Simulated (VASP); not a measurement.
# PtSe2 in VASP: notebook

PtSe2 is run at these levels: PBE+D3(BJ); tasks: single point.

Program: VASP 6.6.1. These are calculated values, not measurements. Logs are shortened: lines on timing, memory, paths and dates and some standing lists are left out, and cuts for length are marked.

### 1 The cell of the first run

The cell holds a slab with vacuum, 3 atoms: a = 3.423 Å, b = 3.423 Å, c = 32.000 Å, α = 90.00°, β = 90.00°, γ = 120.00°.

### 2 Single point, PBE+D3(BJ)

File INCAR:

```
PREC     = Accurate       # precision mode
ENCUT    = 400            # plane-wave cutoff, eV
EDIFF    = 1E-6           # SCF threshold, eV
ISMEAR   = 0              # smearing method
SIGMA    = 0.1            # smearing width, eV
LREAL    = F              # projectors in reciprocal space
LASPH    = T              # aspherical terms in the spheres
NELM     = 120            # most SCF steps
ALGO     = Normal         # electronic algorithm
ISIF     = 2              # what is computed and relaxed
LWAVE    = F              # write WAVECAR
LCHARG   = T              # write CHGCAR
LDIPOL   = T            
IDIPOL   = 3            
DIPOL    = 0.5 0.5 0.500
GGA      = PE             # functional
IVDW     = 12             # dispersion correction
LELF     = T              # ELF
LVHAR    = T            
LVACPOTAV= T            
NBANDS   = 18             # bands
GGA_COMPAT= F            
NELMDL   = -8
```

File KPOINTS:

```
Automatic mesh
0
Gamma
  15 15 1
```

File POSCAR:

```
PtSe2
1.0
    3.4230000000      0.0000000000      0.0000000000
   -1.7115000000      2.9644049572      0.0000000000
    0.0000000000      0.0000000000     32.0000000000
Pt Se
1 2
Direct
    0.0000000000      0.0000000000      0.5000000000
    0.3333333333      0.6666666667      0.5479218750
    0.3333333333      0.6666666667      0.4520781250
```

Potentials or basis: VASP PAW PBE potentials, release 64 (Pt, Se).

The run is started by

```sh
> cat potpaw_PBE.64/Pt/POTCAR potpaw_PBE.64/Se/POTCAR > POTCAR
> mpirun -np 1 vasp_std > vasp.out
```

OUTCAR:

```text
PREC = Accurate
   ENCUT = 400
   EDIFF = 1E-6
   ISMEAR = 0
   LREAL = F
   LASPH = T
   NELM = 120
   ISIF = 2
   GGA = PE
   IVDW = 12
   NELMDL = -8
 IVDW          = 12

 ion  position               nearest neighbor table
   1  0.000  0.000  0.500-   2 2.50   3 2.50   2 2.50   3 2.50   2 2.50   3 2.50
   2  0.333  0.667  0.548-   1 2.50   1 2.50   1 2.50
   3  0.333  0.667  0.452-   1 2.50   1 2.50   1 2.50

  LATTYP: Found a hexagonal cell.
 ALAT       =     3.4230000000
 C/A-ratio  =     9.3485246859

  Lattice vectors:

 A1 = (   3.4230000000,   0.0000000000,   0.0000000000)
 A2 = (  -1.7115000000,   2.9644049572,   0.0000000000)
 A3 = (   0.0000000000,   0.0000000000,  32.0000000000)

Analysis of symmetry for initial positions (statically):
=====================================================================
 Subroutine PRICEL returns:
 Original cell was already a primitive cell.

 Routine SETGRP: Setting up the symmetry group for a
 hexagonal supercell.

 Subroutine GETGRP returns: Found 12 space group operations
 (whereof 12 operations were pure point group operations)
 out of a pool of 24 trial point group operations.

The static configuration has the point symmetry D_3h.

Analysis of symmetry for dynamics (positions and initial velocities):
=====================================================================
 Subroutine PRICEL returns:
 Original cell was already a primitive cell.

 Routine SETGRP: Setting up the symmetry group for a
 hexagonal supercell.

 Subroutine GETGRP returns: Found 12 space group operations
 (whereof 12 operations were pure point group operations)
 out of a pool of 24 trial point group operations.

The dynamic configuration has the point symmetry D_3h.

 Subroutine INISYM returns: Found 12 space group operations
 (whereof 12 operations are pure point group operations),
 and found     1 'primitive' translations

----------------------------------------------------------------------------------------

                                     Primitive cell

  volume of cell :     324.7091

  direct lattice vectors                    reciprocal lattice vectors
     3.423000000  0.000000000  0.000000000     0.292141396  0.168667914  0.000000000
    -1.711500000  2.964404957  0.000000000     0.000000000  0.337335828  0.000000000
     0.000000000  0.000000000 32.000000000     0.000000000  0.000000000  0.031250000

  length of vectors
     3.423000000  3.423000000 32.000000000     0.337335828  0.337335828  0.031250000

  position of ions in fractional coordinates (direct lattice)
     0.000000000  0.000000000  0.500000000
     0.333333333  0.666666667  0.547921875
     0.333333333  0.666666667  0.452078125

  ion indices of the primitive-cell ions
   primitive index   ion index
                 1           1
                 2           2
                 3           3

----------------------------------------------------------------------------------------

 KPOINTS: Automatic mesh

Automatic generation of k-mesh.
 Grid dimensions read from file:
 generate k-points for:   15   15    1

 Generating k-lattice:

  Cartesian coordinates                     Fractional coordinates (reciprocal lattice)
     0.019476093  0.011244528  0.000000000     0.066666667  0.000000000  0.000000000
     0.000000000  0.022489055  0.000000000     0.000000000  0.066666667  0.000000000
     0.000000000  0.000000000  0.031250000     0.000000000  0.000000000  1.000000000

  Length of vectors
     0.022489055  0.022489055  0.031250000

  Shift w.r.t. Gamma in fractional coordinates (k-lattice)
     0.000000000  0.000000000  0.000000000

 Subroutine IBZKPT returns following result:
 ===========================================

 Found     27 irreducible k-points:

 Following reciprocal coordinates:
            Coordinates               Weight
  0.000000  0.000000  0.000000      1.000000
  0.066667 -0.000000  0.000000      6.000000
  0.133333  0.000000  0.000000      6.000000
  0.200000  0.000000  0.000000      6.000000
  0.266667  0.000000  0.000000      6.000000
  0.333333  0.000000  0.000000      6.000000
[... 16 lines left out ...]
  0.333333  0.200000  0.000000     12.000000
  0.400000  0.200000  0.000000      6.000000
 [... further k-points ...]
   k-points           NKPTS =     27   k-points in BZ     NKDIM =     27   number of bands    NBANDS=     18
   number of dos      NEDOS =    301   number of ions     NIONS =      3
   total plane-waves  NPLWV = 120960
   dimension x,y,z NGX =    24 NGY =   24 NGZ =  210
   dimension x,y,z NGXF=    48 NGYF=   48 NGZF=  420
   ions per type =               1   2
   NGX,Y,Z   is equivalent  to a cutoff of  11.66, 11.66, 10.91 a.u.
   NGXF,Y,Z  is equivalent  to a cutoff of  23.31, 23.31, 21.82 a.u.
 SYSTEM =  unknown system
   PREC   = accura    normal or accurate (medium, high low for compatibility)
   ISTART =      0    job   : 0-new  1-cont  2-samecut
   ICHARG =      2    charge: 1-file 2-atom 10-const
   ISPIN  =      1    spin polarized calculation?
   LNONCOLLINEAR =      F non collinear calculations
   LSORBIT =      F    spin-orbit coupling
   LASPH  =      T    aspherical Exc in radial PAW
   ENCUT  =  400.0 eV  29.40 Ry    5.42 a.u.   5.58  5.58 52.18*2*pi/ulx,y,z
   NELM   =    120;   NELMIN=  2; NELMDL= -8     # of ELM steps
   EDIFF  = 0.1E-05   stopping-criterion for ELM
   LREAL  =      F    real-space projection
   EDIFFG = 0.1E-04   stopping-criterion for IOM
   NSW    =      0    number of steps for IOM
   IBRION =     -1    ionic relax: 0-MD 1-quasi-New 2-CG
   NFREE  =      0    steps in history (QN), initial steepest desc. (CG)
   ISIF   =      2    stress and relaxation
   ISYM   =      2    0-nonsym 1-usesym 2-fastsym
   POTIM  = 0.5000    time-step for ionic-motion
   TEBEG  =    0.0;   TEEND  =   0.0 temperature during run
   PSTRESS=    0.0 pullay stress
   NELECT =      22.0000    total number of electrons
   NUPDOWN=      -1.0000    fix difference up-down
   EMIN   =  10.00;   EMAX   =-10.00  energy-range for DOS
   EFERMI =   0.00;   METHOD = LEGACY
   ISMEAR =     0;   SIGMA  =   0.10  broadening in eV -4-tet -1-fermi 0-gaus
   EFERMI_NEDOS =   21; number of points for ismear=-14 and -15
   IALGO  =     38    algorithm
   IMIX   =      4    mixing-type and parameters
     AMIX     =   0.40;   BMIX     =  1.00
     AMIX_MAG =   1.60;   BMIX_MAG =  1.00
  volume/ion in A,a.u.               =     108.24       730.41
  Fermi-wavevector in a.u.,A,eV,Ry     =   0.667397  1.261197  6.060290  0.445419
  Thomas-Fermi vector in A             =   1.741991
   LORBIT       =      0    0 simple, 1 ext, 2 COOP (PROOUT), +10 PAW based schemes
   GGA     = PE    functional components
   LHFCALC =     F    Hartree Fock is set to
   AEXX    =    0.0000 exact exchange contribution
   IVDW    =    12    specifies the selected vdW correction
   LEPSILON=     F    determine dielectric tensor
   LRPA    =     F    only Hartree local field effects (RPA)
 non-spin polarized calculation
 Gauss-broadening in eV      SIGMA  =   0.10
  energy-cutoff  :      400.00
  volume of cell :      324.71
 maximum number of plane-waves:      5969
 NGX is ok and might be reduce to    24
   NGX = 11   NGY = 11   NGZ =105

 dipolmoment           0.000000      0.000000      0.000000 electrons x Angstroem

 number of electron      21.9999995 magnetization

 dipolmoment           0.000000      0.000000     -0.000000 electrons x Angstroem

 Free energy of the ion-electron system (eV)
  ---------------------------------------------------
  ext. energy  EPLUGINS =         0.00000000
  ---------------------------------------------------
  free energy    TOTEN  =       -12.72614405 eV

  energy without entropy =      -12.72119716  energy(sigma->0) =      -12.72367060

 E-fermi :  -2.5677     XC(G=0):  -2.3969

 val. band max:       -2.6221824049   @ k =   0.2000   0.2000   0.0000
 cond. band min:      -2.5601467590   @ k =   0.2667   0.0000   0.0000
 fundamental gap:      0.0620356459
 Fermi energy:        -2.5677353203

 k-point     1 :       0.0000    0.0000    0.0000
  band No.  band energies     occupation
      1     -18.1782      2.00000
      2     -16.6501      2.00000
      3      -9.6067      2.00000
      4      -7.6421      2.00000
      5      -7.6421      2.00000
      6      -7.1156      2.00000
[... 10 lines left out ...]
     17       2.1704      0.00000
     18       2.4329      0.00000

 k-point     2 :       0.0667   -0.0000    0.0000
  band No.  band energies     occupation
      1     -18.1242      2.00000
      2     -16.6223      2.00000
      3      -9.5441      2.00000
      4      -7.7264      2.00000
      5      -7.5897      2.00000
      6      -7.1965      2.00000
[... 10 lines left out ...]
     17       2.2551      0.00000
     18       2.5108      0.00000

 k-point     3 :       0.1333    0.0000    0.0000
  band No.  band energies     occupation
      1     -17.9666      2.00000
      2     -16.5418      2.00000
      3      -9.3684      2.00000
      4      -7.9534      2.00000
      5      -7.4355      2.00000
      6      -7.3970      2.00000
[... 10 lines left out ...]
     17       2.5295      0.00000
     18       2.7390      0.00000

 k-point     4 :       0.2000    0.0000    0.0000
  band No.  band energies     occupation
      1     -17.7200      2.00000
      2     -16.4178      2.00000
      3      -9.1386      2.00000
      4      -8.2400      2.00000
      5      -7.6507      2.00000
      6      -7.4800      2.00000
[... 375 lines left out ...]
      4      -8.8335      2.00000
      5      -8.0157      2.00000
      6      -7.5052      2.00000
[... 10 lines left out ...]
     17       4.0658      0.00000
     18       4.9232      0.00000

 k-point    23 :       0.3333    0.2000    0.0000
  band No.  band energies     occupation
      1     -16.5435      2.00000
      2     -15.8520      2.00000
      3      -9.4590      2.00000
      4      -9.0643      2.00000
      5      -8.0532      2.00000
      6      -7.3567      2.00000
[... 10 lines left out ...]
     17       4.6485      0.00000
     18       5.7926      0.00000

 k-point    24 :       0.4000    0.2000    0.0000
  band No.  band energies     occupation
      1     -16.4708      2.00000
      2     -15.8187      2.00000
      3      -9.4947      2.00000
      4      -9.1463      2.00000
      5      -8.1059      2.00000
      6      -7.2783      2.00000
[... 10 lines left out ...]
     17       5.0705      0.00000
     18       5.8305      0.00000

 [... further k-points ...]

------------------------ aborting loop because EDIFF is reached ----------------------------------------

 vacuum level on the upper side and lower side of the slab       (xc-potential included)        -0.142        -0.142

 Edisp (eV)   -1.01152

 E8    (eV) :    -0.4620

  FORCE on cell =-STRESS in cart. coord.  units (eV):
  Direction    XX          YY          ZZ          XY          YZ          ZX
  --------------------------------------------------------------------------------------
  -------------------------------------------------------------------------------------
  Total       3.47858     3.47858     2.29800     0.00000     0.00000     0.00000
  in kB      17.16401    17.16401    11.33876     0.00000     0.00000     0.00000
  external pressure =       15.22 kB  Pullay stress =        0.00 kB

 VOLUME and BASIS-vectors are now :
 -----------------------------------------------------------------------------
  energy-cutoff  :      400.00
  volume of cell :      324.71
      direct lattice vectors                 reciprocal lattice vectors
     3.423000000  0.000000000  0.000000000     0.292141396  0.168667914  0.000000000
    -1.711500000  2.964404957  0.000000000     0.000000000  0.337335828  0.000000000
     0.000000000  0.000000000 32.000000000     0.000000000  0.000000000  0.031250000

 POSITION                                       TOTAL-FORCE (eV/Angst)
 -----------------------------------------------------------------------------------
      0.00000      0.00000     16.00000        -0.000000      0.000000      0.000000
     -0.00000      1.97627     17.53350         0.000000      0.000000      0.759195
     -0.00000      1.97627     14.46650        -0.000000     -0.000000     -0.759195
 -----------------------------------------------------------------------------------
    total drift:                                0.000000     -0.000000     -0.000000

  FREE ENERGIE OF THE ION-ELECTRON SYSTEM (eV)
  ---------------------------------------------------
  free  energy   TOTEN  =       -13.7376683993 eV

  energy  without entropy=      -13.7327215098  energy(sigma->0) =      -13.73519495

 vacuum level on the upper side and lower side of the slab         2.091         2.091
```

It took 2.4 min on 1 thread of Intel Xeon (Emerald Rapids), shared host; peak memory 0.39 GiB.

What came out:

```yaml
Free_energy: -13.7377 eV
Largest_force: 0.759 eV/Å
Band_gap_on_the_k_mesh: zero (bands 11 and 12 overlap by 1.11 eV)
Dispersion_energy_per_atom: -0.337 eV
Work_function_of_the_upper_face: 4.66 eV
Work_function_of_the_lower_face: 4.66 eV
```

Forces on the atoms (eV/Å):
```
Pt   0.000  0.000  0.000
Se   0.000  0.000  0.759
Se   0.000  0.000 -0.759
```

Caveat: spin-orbit coupling is left out, which moves the levels of the heavy elements.

### 3 Single point, PBE+D3(BJ)

This run uses another cell than the first one.

File INCAR:

```
SYSTEM = PtSe2
PREC = Accurate
ENCUT = 400
EDIFF = 1E-6
ISMEAR = 0
SIGMA = 0.1
LREAL = .FALSE.
LASPH = .TRUE.
NELM = 120
ALGO = Normal
ISIF = 2
LWAVE = .FALSE.
LCHARG = .FALSE.
LDIPOL = .TRUE.
IDIPOL = 3
DIPOL = 0.5 0.5 0.500
GGA = PE
IVDW = 12
NBANDS = 18
GGA_COMPAT = .FALSE.
NELMDL = -8
```

File KPOINTS:

```
Automatic mesh
0
G
  15 15 1
  0 0 0
```

File POSCAR:

```
PtSe2
1.0
    3.6610000000      0.0000000000      0.0000000000
   -1.8305000000      3.1705190033      0.0000000000
    0.0000000000      0.0000000000     32.0000000000
Pt Se
1 2
Direct
    0.0000000000      0.0000000000      0.5000000000
    0.3333333333      0.6666666667      0.5479218750
    0.3333333333      0.6666666667      0.4520781250
```

Potentials or basis: VASP PAW PBE potentials, release 64 (Pt, Se).

The run is started by

```sh
> cat potpaw_PBE.64/Pt/POTCAR potpaw_PBE.64/Se/POTCAR > POTCAR
> mpirun -np 1 vasp_std > vasp.out
```

It used 180 s of CPU time on 1 thread of Intel Xeon 8481C, with other jobs on the host.

It converged, with:

```
Free energy                : -13.7610 eV
Largest force              : 0.809 eV/Å
Band gap on the k mesh     : zero (bands 11 and 12 overlap by 0.85 eV)
Dispersion energy per atom : -0.293 eV
```

Forces in eV/Å, atoms in the order of the input:
```
Pt   0.000  0.000  0.000
Se   0.000  0.000 -0.809
Se   0.000  0.000  0.809
```

Levels at points of the mesh, in eV from the Fermi level:
| k point | band 7 | band 8 | band 9 | band 10 | band 11 | band 12 | band 13 | band 14 | band 15 | band 16 |
| --- | --- | --- | --- | --- | --- | --- | --- | --- | --- | --- |
| (0.00, 0.00, 0.00) | -3.93 | -2.47 | -1.56 | 0.58 | 0.58 | 0.76 | 0.76 | 2.66 | 4.39 | 4.47 |

Caveat: spin-orbit coupling is left out, which moves the levels of the heavy elements.

(Continued in part 2 of 2.)

The gap in the log of VASP goes by the Fermi energy; the results here count the filled bands.